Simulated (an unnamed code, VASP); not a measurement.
## Two plane-wave programs on HfCo

```
CELL_PARAMETERS angstrom
3.16849 0.00000 0.00000
0.00000 3.16849 0.00000
0.00000 0.00000 3.16849
ATOMIC_POSITIONS crystal
Hf 0.50000 0.50000 0.50000
Co 0.00000 0.00000 0.00000
```

Alike in both runs: task relaxation of cell and atoms; functional LDA; k mesh 14 × 14 × 14; occupations gaussian, width 0.1 eV; collinear spin.

|  | VASP | unnamed code |
| --- | --- | --- |
| version | VASP 6.6.1 | unnamed code |
| potentials or method | VASP PAW LDA potentials, release 64 (Hf_pv, Co) | scalar-relativistic, plane waves, PAW |
| plane-wave cutoff (eV) | 600 | 420 |
| valence electrons in the cell | 19 | 43 |

|  | VASP | unnamed code | unnamed code less VASP |
| --- | --- | --- | --- |
| gap on the k mesh at the Fermi level, each at its own relaxed structure (eV) | none | none | - |
| net moment per atom (μB) | 0.00 | 0.05 | +0.053 |
| size of the moment on the site where the two differ most (μB) | 0.00 | 0.11 | +0.112 |
| relaxed volume (Å³/atom) | 14.53 | 14.56 | +0.035 |
| relaxed length of the cell vector where the two differ most in proportion (Å) | 3.074 | 3.077 | +0.0024 |

LDA's correlation is that of Perdew and Zunger in VASP and of Perdew and Wang (1992) in the unnamed code. Site moments also hang on the region over which each program counts them. A gap of «none» marks a metal or a gap that the smearing closes. VASP's potentials hold 19 valence electrons a cell and the unnamed code's 43, so a difference there can come from the potentials and not from the codes. The unnamed code's warnings: seeded moment not kept.

Neither program's run includes spin-orbit coupling.
